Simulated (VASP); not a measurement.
# Ge in VASP: further runs

The runs below take Ge through single point, with PBE, r2SCAN.

Program: VASP 6.6.1. These are calculated values, not measurements. Logs are shortened: lines on timing, memory, paths and dates and some standing lists are left out, and cuts for length are marked.

## (1) The cell of the first run

The cell holds a slab with vacuum, 6 atoms: a = 4.058 Å, b = 4.058 Å, c = 22.533 Å, α = 90.00°, β = 90.00°, γ = 120.00°.

## (2) Single point, PBE

Contents of INCAR:

```
ALGO = Normal
DIPOL = 0.5 0.5 0.500
EDIFF = 1E-6
ENCUT = 520
GGA = PE
IDIPOL = 3
ISIF = 2
ISMEAR = -1
LASPH = True
LCHARG = False
LDIPOL = True
LREAL = False
LWAVE = False
NBANDS = 51
NELM = 60
PREC = Accurate
SIGMA = 0.025
```

Contents of KPOINTS:

```
k-points
0
Gamma
  9 9 1
```

Contents of POSCAR:

```
Ge
1.0
    4.0581567079      0.0000000000      0.0000000000
   -2.0290783540      3.5144668016      0.0000000000
    0.0000000000      0.0000000000     22.5329916876
Ge
6
Direct
    0.3333333333      0.6666666667      0.3328452832
    0.6666666667      0.3333333333      0.3701445245
    0.6666666667      0.3333333333      0.4813503793
    0.3333333333      0.6666666667      0.5186496207
    0.3333333333      0.6666666667      0.6298554755
    0.6666666667      0.3333333333      0.6671547168
```

Potentials or basis: VASP PAW PBE potentials, release 64 (Ge_d).

On the command line:

```bash
> cat potpaw_PBE.64/Ge_d/POTCAR > POTCAR
> mpirun -np 1 vasp_std > vasp.out
```

OUTCAR:

```text
EDIFF = 1E-6
   ENCUT = 520
   GGA = PE
   ISIF = 2
   ISMEAR = -1
   LASPH = True
   LREAL = False
   NELM = 60
   PREC = Accurate

 ion  position               nearest neighbor table
   1  0.333  0.667  0.333-   2 2.49   2 2.49   2 2.49
   2  0.667  0.333  0.370-   1 2.49   1 2.49   1 2.49   3 2.51
   3  0.667  0.333  0.481-   4 2.49   4 2.49   4 2.49   2 2.51
   4  0.333  0.667  0.519-   3 2.49   3 2.49   3 2.49   5 2.51
   5  0.333  0.667  0.630-   6 2.49   6 2.49   6 2.49   4 2.51
   6  0.667  0.333  0.667-   5 2.49   5 2.49   5 2.49

  LATTYP: Found a hexagonal cell.
 ALAT       =     4.0581567079
 C/A-ratio  =     5.5525188674

  Lattice vectors:

 A1 = (   4.0581567079,   0.0000000000,   0.0000000000)
 A2 = (  -2.0290783540,   3.5144668016,   0.0000000000)
 A3 = (   0.0000000000,   0.0000000000,  22.5329916876)

Analysis of symmetry for initial positions (statically):
=====================================================================
 Subroutine PRICEL returns:
 Original cell was already a primitive cell.

 Routine SETGRP: Setting up the symmetry group for a
 hexagonal supercell.

 Subroutine GETGRP returns: Found 12 space group operations
 (whereof 12 operations were pure point group operations)
 out of a pool of 24 trial point group operations.

The static configuration has the point symmetry D_3d.

Analysis of symmetry for dynamics (positions and initial velocities):
=====================================================================
 Subroutine PRICEL returns:
 Original cell was already a primitive cell.

 Routine SETGRP: Setting up the symmetry group for a
 hexagonal supercell.

 Subroutine GETGRP returns: Found 12 space group operations
 (whereof 12 operations were pure point group operations)
 out of a pool of 24 trial point group operations.

The dynamic configuration has the point symmetry D_3d.

 Subroutine INISYM returns: Found 12 space group operations
 (whereof 12 operations are pure point group operations),
 and found     1 'primitive' translations

----------------------------------------------------------------------------------------

                                     Primitive cell

  volume of cell :     321.3713

  direct lattice vectors                    reciprocal lattice vectors
     4.058156708  0.000000000  0.000000000     0.246417295  0.142269092  0.000000000
    -2.029078354  3.514466802  0.000000000     0.000000000  0.284538184  0.000000000
     0.000000000  0.000000000 22.532991688     0.000000000  0.000000000  0.044379371

  length of vectors
     4.058156708  4.058156708 22.532991688     0.284538184  0.284538184  0.044379371

  position of ions in fractional coordinates (direct lattice)
     0.333333333  0.666666667  0.332845283
     0.666666667  0.333333333  0.370144524
     0.666666667  0.333333333  0.481350379
     0.333333333  0.666666667  0.518649621
     0.333333333  0.666666667  0.629855476
     0.666666667  0.333333333  0.667154717

  ion indices of the primitive-cell ions
   primitive index   ion index
                 1           1
                 2           2
                 3           3
                 4           4
                 5           5
                 6           6

----------------------------------------------------------------------------------------

 KPOINTS: k-points

Automatic generation of k-mesh.
 Grid dimensions read from file:
 generate k-points for:    9    9    1

 Generating k-lattice:

  Cartesian coordinates                     Fractional coordinates (reciprocal lattice)
     0.027379699  0.015807677  0.000000000     0.111111111  0.000000000  0.000000000
     0.000000000  0.031615354  0.000000000     0.000000000  0.111111111  0.000000000
     0.000000000  0.000000000  0.044379371     0.000000000  0.000000000  1.000000000

  Length of vectors
     0.031615354  0.031615354  0.044379371

  Shift w.r.t. Gamma in fractional coordinates (k-lattice)
     0.000000000  0.000000000  0.000000000

 Subroutine IBZKPT returns following result:
 ===========================================

 Found     12 irreducible k-points:

 Following reciprocal coordinates:
            Coordinates               Weight
  0.000000  0.000000  0.000000      1.000000
  0.111111  0.000000  0.000000      6.000000
  0.222222  0.000000  0.000000      6.000000
  0.333333  0.000000  0.000000      6.000000
  0.444444  0.000000  0.000000      6.000000
  0.111111  0.111111  0.000000      6.000000
  0.222222  0.111111  0.000000     12.000000
  0.333333  0.111111  0.000000     12.000000
  0.444444  0.111111  0.000000      6.000000
  0.222222  0.222222  0.000000      6.000000
  0.333333  0.222222  0.000000     12.000000
  0.333333  0.333333  0.000000      2.000000
   k-points           NKPTS =     12   k-points in BZ     NKDIM =     12   number of bands    NBANDS=     51
   number of dos      NEDOS =    301   number of ions     NIONS =      6
   total plane-waves  NPLWV = 151200
   dimension x,y,z NGX =    30 NGY =   30 NGZ =  168
   dimension x,y,z NGXF=    60 NGYF=   60 NGZF=  336
   ions per type =               6
   NGX,Y,Z   is equivalent  to a cutoff of  12.29, 12.29, 12.39 a.u.
   NGXF,Y,Z  is equivalent  to a cutoff of  24.58, 24.58, 24.79 a.u.
 SYSTEM =  unknown system
   PREC   = accura    normal or accurate (medium, high low for compatibility)
   ISTART =      0    job   : 0-new  1-cont  2-samecut
   ICHARG =      2    charge: 1-file 2-atom 10-const
   ISPIN  =      1    spin polarized calculation?
   LNONCOLLINEAR =      F non collinear calculations
   LSORBIT =      F    spin-orbit coupling
   LASPH  =      T    aspherical Exc in radial PAW
   ENCUT  =  520.0 eV  38.22 Ry    6.18 a.u.   7.55  7.55 41.90*2*pi/ulx,y,z
   NELM   =     60;   NELMIN=  2; NELMDL= -5     # of ELM steps
   EDIFF  = 0.1E-05   stopping-criterion for ELM
   LREAL  =      F    real-space projection
   EDIFFG = 0.1E-04   stopping-criterion for IOM
   NSW    =      0    number of steps for IOM
   IBRION =     -1    ionic relax: 0-MD 1-quasi-New 2-CG
   NFREE  =      0    steps in history (QN), initial steepest desc. (CG)
   ISIF   =      2    stress and relaxation
   ISYM   =      2    0-nonsym 1-usesym 2-fastsym
   POTIM  = 0.5000    time-step for ionic-motion
   TEBEG  =    0.0;   TEEND  =   0.0 temperature during run
   PSTRESS=    0.0 pullay stress
   NELECT =      84.0000    total number of electrons
   NUPDOWN=      -1.0000    fix difference up-down
   EMIN   =  10.00;   EMAX   =-10.00  energy-range for DOS
   EFERMI =   0.00;   METHOD = LEGACY
   ISMEAR =    -1;   SIGMA  =   0.03  broadening in eV -4-tet -1-fermi 0-gaus
   EFERMI_NEDOS =   21; number of points for ismear=-14 and -15
   IALGO  =     38    algorithm
   IMIX   =      4    mixing-type and parameters
     AMIX     =   0.40;   BMIX     =  1.00
     AMIX_MAG =   1.60;   BMIX_MAG =  1.00
  volume/ion in A,a.u.               =      53.56       361.45
  Fermi-wavevector in a.u.,A,eV,Ry     =   1.046724  1.978022 14.906969  1.095631
  Thomas-Fermi vector in A             =   2.181574
   LORBIT       =      0    0 simple, 1 ext, 2 COOP (PROOUT), +10 PAW based schemes
   GGA     = PE    functional components
   LHFCALC =     F    Hartree Fock is set to
   AEXX    =    0.0000 exact exchange contribution
   IVDW    =     0    specifies the selected vdW correction
   LEPSILON=     F    determine dielectric tensor
   LRPA    =     F    only Hartree local field effects (RPA)
 non-spin polarized calculation
  energy-cutoff  :      520.00
  volume of cell :      321.37
 maximum number of plane-waves:      8709
 NGX is ok and might be reduce to    30

 number of electron      83.9999968 magnetization

 dipolmoment           0.000000      0.000000     -0.000000 electrons x Angstroem

 Free energy of the ion-electron system (eV)
  ---------------------------------------------------
  ext. energy  EPLUGINS =         0.00000000
  ---------------------------------------------------
  free energy    TOTEN  =       -25.17242279 eV

  energy without entropy =      -25.15760430  energy(sigma->0) =      -25.16501354

 E-fermi :  -0.6635     XC(G=0):  -4.9505

 val. band max:       -0.6778691685   @ k =   0.1111   0.0000   0.0000
 cond. band min:      -0.6455434296   @ k =   0.3333   0.0000   0.0000
 fundamental gap:      0.0323257389
 Fermi energy:        -0.6635137036

 k-point     1 :       0.0000    0.0000    0.0000
  band No.  band energies     occupation
      1     -25.2120      2.00000
      2     -25.2120      2.00000
      3     -25.1679      2.00000
      4     -25.1580      2.00000
      5     -25.1523      2.00000
      6     -25.1523      2.00000
[... 43 lines left out ...]
     50       3.1781      0.00000
     51       3.4809      0.00000

 k-point     2 :       0.1111    0.0000    0.0000
  band No.  band energies     occupation
      1     -25.2161      2.00000
      2     -25.2142      2.00000
      3     -25.1741      2.00000
      4     -25.1535      2.00000
      5     -25.1469      2.00000
      6     -25.1421      2.00000
[... 43 lines left out ...]
     50       3.5693      0.00000
     51       3.6297      0.00000

 k-point     3 :       0.2222    0.0000    0.0000
  band No.  band energies     occupation
      1     -25.2211      2.00000
      2     -25.2181      2.00000
      3     -25.1841      2.00000
      4     -25.1477      2.00000
      5     -25.1346      2.00000
      6     -25.1206      2.00000
[... 43 lines left out ...]
     50       4.0112      0.00000
     51       4.1128      0.00000
[... 379 lines left out ...]
 k-point    11 :       0.3333    0.2222    0.0000
  band No.  band energies     occupation
      1     -25.2329      2.00000
      2     -25.2141      2.00000
      3     -25.2059      2.00000
      4     -25.1118      2.00000
      5     -25.1009      2.00000
      6     -25.0874      2.00000
[... 43 lines left out ...]
     50       4.5355      0.00000
     51       4.8555      0.00000

 k-point    12 :       0.3333    0.3333    0.0000
  band No.  band energies     occupation
      1     -25.2359      2.00000
      2     -25.2107      2.00000
      3     -25.2107      2.00000
      4     -25.1033      2.00000
      5     -25.0885      2.00000
      6     -25.0825      2.00000
[... 43 lines left out ...]
     50       5.5915      0.00000
     51       5.8468      0.00000

------------------------ aborting loop because EDIFF is reached ----------------------------------------

 vacuum level on the upper side and lower side of the slab       (xc-potential included)        -0.132        -0.132

  FORCE on cell =-STRESS in cart. coord.  units (eV):
  Direction    XX          YY          ZZ          XY          YZ          ZX
  --------------------------------------------------------------------------------------
  -------------------------------------------------------------------------------------
  Total        0.0699354      0.0699354      0.4549642     -0.0000000     -0.0000000     -0.0000000
  in kB        0.3486590      0.3486590      2.2681964     -0.0000000     -0.0000000     -0.0000000
  external PRESSURE =       0.9885048 kB  Pullay stress =       0.0000000 kB

 VOLUME and BASIS-vectors are now :
 -----------------------------------------------------------------------------
  energy-cutoff  :      520.00
  volume of cell :      321.37
      direct lattice vectors                 reciprocal lattice vectors
     4.058156708  0.000000000  0.000000000     0.246417295  0.142269092  0.000000000
    -2.029078354  3.514466802  0.000000000     0.000000000  0.284538184  0.000000000
     0.000000000  0.000000000 22.532991688     0.000000000  0.000000000  0.044379371

 POSITION                                       TOTAL-FORCE (eV/Angst)
 -----------------------------------------------------------------------------------
     -0.00000      2.34298      7.50000         0.000000     -0.000000      0.149734
      2.02908      1.17149      8.34046        -0.000000     -0.000000     -0.300479
      2.02908      1.17149     10.84626        -0.000000      0.000000      0.152050
     -0.00000      2.34298     11.68673         0.000000     -0.000000     -0.152050
     -0.00000      2.34298     14.19253         0.000000      0.000000      0.300479
      2.02908      1.17149     15.03299        -0.000000      0.000000     -0.149734
 -----------------------------------------------------------------------------------
    total drift:                               -0.000000      0.000000      0.000000

  FREE ENERGIE OF THE ION-ELECTRON SYSTEM (eV)
  ---------------------------------------------------
  free  energy   TOTEN  =       -25.1724227908 eV

  energy  without entropy=      -25.1576042972  energy(sigma->0) =      -25.16501354

 vacuum level on the upper side and lower side of the slab         3.758         3.758
```

Wall time 4 min (1 thread of Intel Xeon Platinum 8488C (Sapphire Rapids), shared host); peak memory 0.46 GiB.

Results:

```
Free energy            : -25.1724 eV
Largest force          : 0.300 eV/Å
Band gap on the k mesh : zero (bands 42 and 43 overlap by 0.41 eV)
```

Forces in eV/Å, atoms in the order of the input:
```
Ge   0.000  0.000  0.150
Ge   0.000  0.000 -0.300
Ge   0.000  0.000  0.152
Ge   0.000  0.000 -0.152
Ge   0.000  0.000  0.300
Ge   0.000  0.000 -0.150
```

Levels at points of the mesh, in eV from the Fermi level:
```csv
k point,band 39,band 40,band 41,band 42,band 43,band 44,band 45,band 46
"(0.00, 0.00, 0.00)",-0.28,-0.28,0.24,0.24,0.33,0.80,1.19,1.45
```

## (3) Single point, PBE

This run uses another cell than the first one.

Contents of INCAR:

```
SYSTEM = Ge
PREC = Accurate ; ENCUT = 520
EDIFF = 1E-7 ; ISMEAR = 0
SIGMA = 0.1 ; LREAL = .False.
LASPH = .True. ; NELM = 80
ALGO = Normal ; ISIF = 2
LWAVE = .False. ; LCHARG = .True.
LDIPOL = .True. ; IDIPOL = 3
DIPOL = 0.5 0.5 0.500 ; GGA = PE
LELF = .True. ; LVHAR = .True.
LVACPOTAV = .True. ; NBANDS = 51
```

Contents of KPOINTS:

```
Automatic mesh
0
Gamma
  9 9 1
  0 0 0
```

Contents of POSCAR:

```
Ge
1.0
    4.0581567079      0.0000000000      0.0000000000
   -2.0290783540      3.5144668016      0.0000000000
    0.0000000000      0.0000000000     29.5329916876
Ge
6
Direct
    0.3333333333      0.6666666667      0.3724648053
    0.6666666667      0.3333333333      0.4009232664
    0.6666666667      0.3333333333      0.4857707695
    0.3333333333      0.6666666667      0.5142292305
    0.3333333333      0.6666666667      0.5990767336
    0.6666666667      0.3333333333      0.6275351947
```

Potentials or basis: VASP PAW PBE potentials, release 64 (Ge_d).

On the command line:

```bash
> cat potpaw_PBE.64/Ge_d/POTCAR > POTCAR
> mpirun -np 1 vasp_std > vasp.out
```

It took 6.2 min on 1 thread of Intel Xeon Platinum 8488C (Sapphire Rapids), shared host; peak memory 0.54 GiB.

The run converged. Its results:

```
Free energy            : -25.1813 eV
Largest force          : 0.311 eV/Å
Band gap on the k mesh : zero (bands 42 and 43 overlap by 0.40 eV)
```

Forces on the atoms (eV/Å):
```
Ge   0.000  0.000  0.131
Ge   0.000  0.000 -0.311
Ge   0.000  0.000  0.162
Ge   0.000  0.000 -0.162
Ge   0.000  0.000  0.311
Ge   0.000  0.000 -0.131
```

Levels at points of the mesh, in eV from the Fermi level:
| k point | band 40 | band 41 | band 42 | band 43 | band 44 | band 45 |
| --- | --- | --- | --- | --- | --- | --- |
| (0.00, 0.00, 0.00) | -0.27 | 0.24 | 0.24 | 0.33 | 0.81 | 1.20 |

[end of part 1 of 2]

The gap in the log of VASP goes by the Fermi energy; the results here count the filled bands.